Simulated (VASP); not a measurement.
Al2GaP3:

```
Al Ga P
1.0
     3.98977    0.00000    0.00000
    -1.99488    3.45524    0.00000
     0.00000    0.00000    8.84913
Al Ga P
2 1 3
Direct
  0.33333 0.66667 0.00000
  0.66667 0.33333 0.00000
  0.00000 0.00000 0.50000
  0.00000 0.00000 0.30837
  0.00000 0.00000 0.69163
  0.00000 0.00000 0.00000
```

The cell was generated, and may not be a known phase.

```yaml
Program: VASP 6.6.1
Task: relaxation of cell and atoms
Functional: PBE
Potentials_or_basis: VASP PAW PBE potentials, release 64 (Al, Ga_d, P)
Cutoff: 500 eV
k_mesh: 5 × 5 × 2
Occupations: gaussian, width 0.2 eV
Spin: no spin polarisation
```

At the start: pressure 41.9 GPa; volume 20.33 Å³/atom.

Where does the relaxation end?

Over 18 steps the energy falls by 1615.6 meV/atom and the volume is 28.45 Å³/atom (+39.9 %); space group P6/mmm (No. 191, to 0.1 Å) before and after.

The path:
```tsv
step	energy change (eV)	largest force (eV/Å)	pressure (GPa)	volume (Å³)
1	0.0000	19.8718	41.95	121.99
2	-6.0418	1.6421	-3.75	235.50
3	-6.1606	1.5555	-3.58	227.88
4	-6.2775	1.4787	-3.41	220.87
5	-7.5902	0.7860	-0.29	167.50
6	-7.9941	0.9141	5.99	143.80
7	-8.0162	0.7035	3.98	148.76
8	-8.0190	0.7778	4.83	146.51
9	-9.4015	1.0251	0.79	163.21
10	-9.5094	0.9880	0.14	172.20
11	-9.5214	1.0571	0.25	170.08
12	-9.6168	0.7037	-0.42	173.01
13	-9.6622	0.2726	-0.98	176.35
14	-9.6637	0.1852	-1.06	177.05
15	-9.6910	0.0153	-0.12	171.82
16	-9.6918	0.0549	0.07	170.88
17	-9.6925	0.0303	-0.07	170.58
18	-9.6936	0.0066	-0.01	170.71
```

Final structure:
```
Al Ga P
1.0
     4.56254    0.00000    0.00000
    -2.28127    3.95128    0.00000
     0.00000    0.00000    9.46934
Al Ga P
2 1 3
Direct
  0.33333 0.66667 0.00000
  0.66667 0.33333 0.00000
  0.00000 0.00000 0.50000
  0.00000 0.00000 0.23343
  0.00000 0.00000 0.76657
  0.00000 0.00000 0.00000
```

Caveat: the k points lie up to 0.33 Å⁻¹ apart in the final cell, too coarse for converged energies and pressures of a metal; the volume moved by over 15 % at a fixed basis, so the end points are rough; semilocal functionals underestimate gaps, and a narrow one can read as zero.

Time and hardware: the PBE cell relaxation behind this (6 atoms in its input) took 6.4 min of wall time on one MPI rank of Intel Xeon 8481C. The command was `mpirun -np 1 vasp_std > vasp.out`. The host was shared with other jobs.
